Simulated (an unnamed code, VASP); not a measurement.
**One calculation of Zn, two programs**

The input INCAR:

```
SYSTEM = Zn
ALGO = Normal ; EDIFF = 1E-7
EDIFFG = -0.005 ; ENCUT = 600
GGA = PE ; IBRION = 2
ISIF = 3 ; ISMEAR = -1
LASPH = .True. ; LCHARG = .False.
LREAL = .False. ; LWAVE = .False.
NELM = 100 ; NSW = 100
PREC = Accurate ; SIGMA = 0.08
```

The input KPOINTS:

```
k-points
0
Gamma
  18 18 10
  0 0 0
```

The input POSCAR:

```
Zn
1.0
    2.5999363723      0.0000000000      0.0000000000
   -1.2999681861      2.2516109466      0.0000000000
    0.0000000000      0.0000000000      4.2118969231
Zn
2
Direct
    0.3333333333      0.6666666667      0.2500000000
    0.6666666667      0.3333333333      0.7500000000
```

Input for the unnamed code:

```yaml
crystal:
  lattice:
    - [2.5999363723, 0.0, 0.0]
    - [-1.2999681861, 2.2516109466, 0.0]
    - [0.0, 0.0, 4.2118969231]
  atoms:
    - { symbol: Zn, position: [0.3333333333, 0.6666666667, 0.25] }
    - { symbol: Zn, position: [0.6666666667, 0.3333333333, 0.75] }
kpoints:
  mp_grid: { grid: [18, 18, 10] }
scf:
  occupations: { method: fermi_dirac, width: 0.08 }
hamiltonian:
  xc: pbe
  pseudopotentials: { kind: paw }
output:
  forces: true
  stress: true
relax:
  f_tol: 0.005
  max_steps: 80
  cell: {}
```

Alike in both runs: task relaxation of cell and atoms; functional PBE; k mesh 18 × 18 × 10; occupations fermi-dirac, width 0.08 eV; no spin polarisation.

|  | VASP | unnamed code |
| --- | --- | --- |
| version | VASP 6.6.1 | unnamed code |
| potentials or method | VASP PAW PBE potentials, release 64 (Zn) | PAW with the unnamed code's default frozen-core files, scalar-relativistic |
| plane-wave cutoff (eV) | 600 | 420 |
| valence electrons in the cell | 24 | 24 |

```csv
,VASP,unnamed code,unnamed code less VASP
relaxed volume (Å³/atom),15.34,15.32,-0.026
relaxed length of the cell vector where the two differ most in proportion (Å),5.084,5.093,+0.0086
```

Noted on VASP's run: the volume moved by over 15 %.
